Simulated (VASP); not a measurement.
# FeO (F-43m) in VASP: further runs, part 2 of 2

VASP 6.6.1. The steps go on from the part before.

## 3. Single point, PBE, collinear spin, ferromagnetic start

This run uses another cell than the first one, of 12.70 Å³/atom.

Contents of INCAR:

```
SYSTEM = FeO
ALGO = Normal ; EDIFF = 1E-6
ENCUT = 1340 ; GGA = PE
GGA_COMPAT = .False. ; ISIF = 2
ISMEAR = -1 ; ISPIN = 2
LASPH = .True. ; LCHARG = .True.
LELF = .True. ; LMAXMIX = 4
LORBIT = 11 ; LREAL = .False.
LVHAR = .True. ; LWAVE = .False.
MAGMOM = 3 0 ; NBANDS = 22
NELM = 200 ; PREC = Accurate
SIGMA = 0.05
```

Contents of KPOINTS:

```
k-points
0
Gamma
  10 10 10
  0 0 0
```

Contents of POSCAR:

```
FeO
1.0
    0.0000000000      2.3332595778      2.3332595778
    2.3332595778      0.0000000000      2.3332595778
    2.3332595778      2.3332595778      0.0000000000
Fe O
1 1
Direct
    0.0000000000      0.0000000000      0.0000000000
    0.2500000000      0.2500000000      0.2500000000
```

Potentials or basis: VASP PAW PBE potentials, release 64 (Fe_sv, O_h).

Started as:

```sh
cat potpaw_PBE.64/Fe_sv/POTCAR potpaw_PBE.64/O_h/POTCAR > POTCAR
mpirun -np 1 vasp_std > vasp.out
```

OUTCAR:

```text
SYSTEM = FeO
   EDIFF = 1E-6
   ENCUT = 1340
   GGA = PE
   ISIF = 2
   ISMEAR = -1
   ISPIN = 2
   LASPH = .True.
   LORBIT = 11
   LREAL = .False.
   NELM = 200
   PREC = Accurate

 ion  position               nearest neighbor table
   1  0.000  0.000  0.000-   2 2.02   2 2.02   2 2.02   2 2.02
   2  0.250  0.250  0.250-   1 2.02   1 2.02   1 2.02   1 2.02

  LATTYP: Found a face centered cubic cell.
 ALAT       =     4.6665191556

  Lattice vectors:

 A1 = (   0.0000000000,   2.3332595778,   2.3332595778)
 A2 = (   2.3332595778,   0.0000000000,   2.3332595778)
 A3 = (   2.3332595778,   2.3332595778,   0.0000000000)

Analysis of symmetry for initial positions (statically):
=====================================================================
 Subroutine PRICEL returns:
 Original cell was already a primitive cell.

 Routine SETGRP: Setting up the symmetry group for a
 face centered cubic supercell.

 Subroutine GETGRP returns: Found 24 space group operations
 (whereof 24 operations were pure point group operations)
 out of a pool of 48 trial point group operations.

The static configuration has the point symmetry T_d .

Analysis of symmetry for dynamics (positions and initial velocities):
=====================================================================
 Subroutine PRICEL returns:
 Original cell was already a primitive cell.

 Routine SETGRP: Setting up the symmetry group for a
 face centered cubic supercell.

 Subroutine GETGRP returns: Found 24 space group operations
 (whereof 24 operations were pure point group operations)
 out of a pool of 48 trial point group operations.

The dynamic configuration has the point symmetry T_d .

Analysis of structural, dynamic, and magnetic symmetry:
=====================================================================
 Subroutine PRICEL returns:
 Original cell was already a primitive cell.

 Routine SETGRP: Setting up the symmetry group for a
 face centered cubic supercell.

 Subroutine GETGRP returns: Found 24 space group operations
 (whereof 24 operations were pure point group operations)
 out of a pool of 48 trial point group operations.

The overall configuration has the point symmetry T_d .

 Subroutine INISYM returns: Found 24 space group operations
 (whereof 24 operations are pure point group operations),
 and found     1 'primitive' translations

----------------------------------------------------------------------------------------

                                     Primitive cell

  volume of cell :      25.4050

  direct lattice vectors                    reciprocal lattice vectors
     0.000000000  2.333259578  2.333259578    -0.214292488  0.214292488  0.214292488
     2.333259578  0.000000000  2.333259578     0.214292488 -0.214292488  0.214292488
     2.333259578  2.333259578  0.000000000     0.214292488  0.214292488 -0.214292488

  length of vectors
     3.299727339  3.299727339  3.299727339     0.371165477  0.371165477  0.371165477

  position of ions in fractional coordinates (direct lattice)
     0.000000000  0.000000000  0.000000000
     0.250000000  0.250000000  0.250000000

  ion indices of the primitive-cell ions
   primitive index   ion index
                 1           1
                 2           2

----------------------------------------------------------------------------------------

[... 58 lines left out ...]
   NGXF,Y,Z  is equivalent  to a cutoff of  40.31, 40.31, 40.31 a.u.
 SYSTEM =  FeO
   PREC   = accura    normal or accurate (medium, high low for compatibility)
   ISTART =      0    job   : 0-new  1-cont  2-samecut
   ICHARG =      2    charge: 1-file 2-atom 10-const
   ISPIN  =      2    spin polarized calculation?
   LNONCOLLINEAR =      F non collinear calculations
   LSORBIT =      F    spin-orbit coupling
   LASPH  =      T    aspherical Exc in radial PAW
   ENCUT  = 1340.0 eV  98.49 Ry    9.92 a.u.   9.85  9.85  9.85*2*pi/ulx,y,z
   NELM   =    200;   NELMIN=  2; NELMDL= -5     # of ELM steps
   EDIFF  = 0.1E-05   stopping-criterion for ELM
   LREAL  =      F    real-space projection
   EDIFFG = 0.1E-04   stopping-criterion for IOM
   NSW    =      0    number of steps for IOM
   IBRION =     -1    ionic relax: 0-MD 1-quasi-New 2-CG
   NFREE  =      0    steps in history (QN), initial steepest desc. (CG)
   ISIF   =      2    stress and relaxation
   ISYM   =      2    0-nonsym 1-usesym 2-fastsym
   POTIM  = 0.5000    time-step for ionic-motion
   TEBEG  =    0.0;   TEEND  =   0.0 temperature during run
   PSTRESS=    0.0 pullay stress
   NELECT =      22.0000    total number of electrons
   NUPDOWN=      -1.0000    fix difference up-down
   EMIN   =  10.00;   EMAX   =-10.00  energy-range for DOS
   EFERMI =   0.00;   METHOD = LEGACY
   ISMEAR =    -1;   SIGMA  =   0.05  broadening in eV -4-tet -1-fermi 0-gaus
   EFERMI_NEDOS =   21; number of points for ismear=-14 and -15
   IALGO  =     38    algorithm
   IMIX   =      4    mixing-type and parameters
     AMIX     =   0.40;   BMIX     =  1.00
     AMIX_MAG =   1.60;   BMIX_MAG =  1.00
  volume/ion in A,a.u.               =      12.70        85.72
  Fermi-wavevector in a.u.,A,eV,Ry     =   1.560424  2.948774 33.129147  2.434924
  Thomas-Fermi vector in A             =   2.663638
   LORBIT       =     11    0 simple, 1 ext, 2 COOP (PROOUT), +10 PAW based schemes
   GGA     = PE    functional components
   LHFCALC =     F    Hartree Fock is set to
   AEXX    =    0.0000 exact exchange contribution
   IVDW    =     0    specifies the selected vdW correction
   LEPSILON=     F    determine dielectric tensor
   LRPA    =     F    only Hartree local field effects (RPA)
 spin polarized calculation
  energy-cutoff  :     1340.00
  volume of cell :       25.40
 maximum number of plane-waves:      2874
   NGX = 19   NGY = 19   NGZ = 19

 number of electron      21.9999997 magnetization       4.0185253

 Free energy of the ion-electron system (eV)
  ---------------------------------------------------
  ext. energy  EPLUGINS =         0.00000000
  ---------------------------------------------------
  free energy    TOTEN  =       -15.08300996 eV

  energy without entropy =      -15.06456410  energy(sigma->0) =      -15.07378703

 E-fermi :   7.2051     XC(G=0): -10.9745

 val. band max:        7.1863439528   @ k =   0.5000   0.1000   0.0000
 cond. band min:       7.2065169533   @ k =  -0.3000   0.2000   0.0000
 fundamental gap:      0.0201730004
 Fermi energy:         7.2051286678

 spin component 1

 k-point     1 :       0.0000    0.0000    0.0000
  band No.  band energies     occupation
      1     -82.7379      1.00000
      2     -48.7716      1.00000
      3     -48.7716      1.00000
      4     -48.7716      1.00000
      5     -12.8680      1.00000
      6       0.7418      1.00000
[... 589 lines left out ...]
     21      31.4412      0.00000
     22      33.2207      0.00000

 [... further k-points ...]

 spin component 2

 k-point     1 :       0.0000    0.0000    0.0000
  band No.  band energies     occupation
      1     -78.6041      1.00000
      2     -44.7322      1.00000
      3     -44.7322      1.00000
      4     -44.7322      1.00000
      5     -12.3272      1.00000
      6       2.0999      1.00000
[... 589 lines left out ...]
     21      32.0005      0.00000
     22      33.8671      0.00000

 [... further k-points ...]
[... 5 lines left out ...]
  --------------------------------------------------------------------------------------
  -------------------------------------------------------------------------------------
  Total       -1.0031146     -1.0031146     -1.0031146     -0.0000000      0.0000000      0.0000000
  in kB      -63.2618591    -63.2618591    -63.2618591     -0.0000000      0.0000000      0.0000000
  external PRESSURE =     -63.2618591 kB  Pullay stress =       0.0000000 kB

 VOLUME and BASIS-vectors are now :
 -----------------------------------------------------------------------------
  energy-cutoff  :     1340.00
  volume of cell :       25.40
      direct lattice vectors                 reciprocal lattice vectors
     0.000000000  2.333259578  2.333259578    -0.214292488  0.214292488  0.214292488
     2.333259578  0.000000000  2.333259578     0.214292488 -0.214292488  0.214292488
     2.333259578  2.333259578  0.000000000     0.214292488  0.214292488 -0.214292488

 POSITION                                       TOTAL-FORCE (eV/Angst)
 -----------------------------------------------------------------------------------
      0.00000      0.00000      0.00000        -0.000000     -0.000000     -0.000000
      1.16663      1.16663      1.16663         0.000000      0.000000      0.000000
 -----------------------------------------------------------------------------------
    total drift:                               -0.000000     -0.000000     -0.000000

  FREE ENERGIE OF THE ION-ELECTRON SYSTEM (eV)
  ---------------------------------------------------
  free  energy   TOTEN  =       -15.0830099623 eV

  energy  without entropy=      -15.0645641026  energy(sigma->0) =      -15.07378703

 total charge

# of ion       s       p       d       tot
------------------------------------------
    1        2.116   6.010   5.471  13.597
    2        1.035   2.307   0.000   3.342
--------------------------------------------------
tot          3.151   8.317   5.471  16.939

 magnetization (x)

# of ion       s       p       d       tot
------------------------------------------
    1        0.016   0.016   3.423   3.455
    2        0.020   0.206   0.000   0.227
--------------------------------------------------
tot          0.036   0.223   3.423   3.682
```

OSZICAR:

```text
N       E                     dE             d eps       ncg     rms          rms(c)
DAV:   1     0.435390543573E+03    0.43539E+03   -0.19403E+04  4136   0.228E+03
DAV:   2     0.243836941073E+02   -0.41101E+03   -0.38468E+03  4202   0.606E+02
DAV:   3    -0.164208645618E+02   -0.40805E+02   -0.38354E+02  5206   0.192E+02
DAV:   4    -0.181583043189E+02   -0.17374E+01   -0.17276E+01  4616   0.421E+01
DAV:   5    -0.182045748431E+02   -0.46271E-01   -0.46255E-01  5074   0.799E+00    0.184E+01
DAV:   6    -0.163972561890E+02    0.18073E+01   -0.27397E+01  6430   0.694E+01    0.321E+01
DAV:   7    -0.150929952516E+02    0.13043E+01   -0.49637E+00  5588   0.465E+01    0.111E+01
DAV:   8    -0.151005031619E+02   -0.75079E-02   -0.39206E-01  4988   0.551E+00    0.557E+00
DAV:   9    -0.150852668376E+02    0.15236E-01   -0.43973E-02  6218   0.300E+00    0.135E+00
DAV:  10    -0.150822619487E+02    0.30049E-02   -0.14279E-02  5720   0.183E+00    0.294E-01
DAV:  11    -0.150829285260E+02   -0.66658E-03   -0.35677E-03  5180   0.593E-01    0.107E-01
DAV:  12    -0.150829399487E+02   -0.11423E-04   -0.10024E-04  5030   0.119E-01    0.616E-02
DAV:  13    -0.150830103461E+02   -0.70397E-04   -0.16272E-04  4726   0.911E-02    0.304E-02
DAV:  14    -0.150830099623E+02    0.38389E-06   -0.57192E-06  5078   0.352E-02
   1 F= -.15083010E+02 E0= -.15073787E+02  d E =-.184459E-01  mag=     4.0185
```

Run time: 1.8 min. Hardware: 1 thread of Intel Xeon 6975P-C (Granite Rapids), shared host; peak memory 0.39 GiB.

What came out:

| Item | Value |
| --- | --- |
| Free energy | -15.0830 eV |
| Pressure | -6.3 GPa |
| Band gap on the k mesh | zero (filled and empty bands overlap) |
| Net moment | 4.02 μB per cell |
| Site moments | Fe +3.46; O +0.23 μB |
| Valence electrons inside the program's atomic spheres | Fe 13.60; O 3.34 |

Caveat: the cell stands under tension; a cell with one magnetic atom can't hold antiferromagnetic order, which such compounds often take; semilocal functionals often make such compounds metallic where correlation or magnetic order opens a gap, which also shifts bond lengths.

The gap in the log of VASP goes by the Fermi energy; the results here count the filled bands.